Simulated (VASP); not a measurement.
A run of VASP 6.6.1 is set up as follows.

Contents of INCAR:

```
SYSTEM = BeS
ALGO = Normal
EDIFF = 1E-6
ENCUT = 520
GGA = PE
ISIF = 2
ISMEAR = 0
LASPH = .True.
LCHARG = .False.
LREAL = .False.
LWAVE = .False.
NBANDS = 11
NELM = 100
PREC = Accurate
SIGMA = 0.01
```

The input KPOINTS:

```
k-points
0
Gamma
  6 6 6
  0 0 0
```

File POSCAR:

```
BeS
1.0
    0.0672913060      2.4285683494      2.4285683494
    2.4285683494      0.0672913060      2.4285683494
    2.4285683494      2.4285683494      0.0672913060
Be S
1 1
Direct
    0.0015115326      0.0015115326      0.0015115326
    0.2484884674      0.2484884674      0.2484884674
```

Potentials or basis: VASP PAW PBE potentials, release 64 (Be, S).

The run is started by

```bash
$ cat potpaw_PBE.64/Be/POTCAR potpaw_PBE.64/S/POTCAR > POTCAR
$ mpirun -np 1 vasp_std > vasp.out
```

(1) Estimate the band gap on the k mesh.

(2) Predict the largest force.

(3) Predict the pressure.

Results:

(1) 2.87 eV, indirect (least direct gap 4.98 eV).

(2) 0.015 eV/Å.

(3) 5.7 GPa.

Caveat: the cell differs from its parent crystal (epitaxial 111 strain -3.0%).

Time and hardware: the PBE single point behind this (2 atoms in its input) needed 10 s of wall time on one MPI rank of Intel Xeon 6975P-C. The host was shared with other jobs.
